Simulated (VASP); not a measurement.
A run of VASP 6.6.1 is set up as follows.

Contents of INCAR:

```
ALGO     = Normal         # electronic algorithm
EDIFF    = 1E-6           # SCF threshold, eV
ENCUT    = 600            # plane-wave cutoff, eV
GGA      = PE             # functional
GGA_COMPAT= False        
ISIF     = 2              # what is computed and relaxed
ISMEAR   = 0              # smearing method
LASPH    = True           # aspherical terms in the spheres
LCHARG   = False          # write CHGCAR
LREAL    = False          # projectors in reciprocal space
LWAVE    = False          # write WAVECAR
NBANDS   = 16             # bands
NELM     = 120            # most SCF steps
PREC     = Accurate       # precision mode
SIGMA    = 0.01           # smearing width, eV
```

The input KPOINTS:

```
k-points
0
Gamma
  9 9 4
```

POSCAR

```
BN
1.0
    2.5439499996      0.0000000000      0.0000000000
   -1.2719749998      2.2031253256      0.0000000000
    0.0000000000      0.0000000000      4.2078153415
B N
2 2
Direct
    0.3333333333      0.6666666667      0.0002034650
    0.6666666667      0.3333333333      0.5002034650
    0.3333333333      0.6666666667      0.3747965350
    0.6666666667      0.3333333333      0.8747965350
```

Potentials or basis: VASP PAW PBE potentials, release 64 (B, N).

Launch:

```bash
$ cat potpaw_PBE.64/B/POTCAR potpaw_PBE.64/N/POTCAR > POTCAR
$ mpirun -np 1 vasp_std > vasp.out
```

(1) What does it give for the largest force?

(2) Estimate the pressure.

Answers

(1) 0.008 eV/Å.

(2) 4.7 GPa.

Caveat: the cell stands under pressure; the structure was generated, so it needn't be the stable form of BN.

Run time: the PBE single point behind this (4 atoms in its input) took 20 s (wall time) on one MPI rank of Intel Xeon (Emerald Rapids). The host was shared with other jobs, which can slow a run.
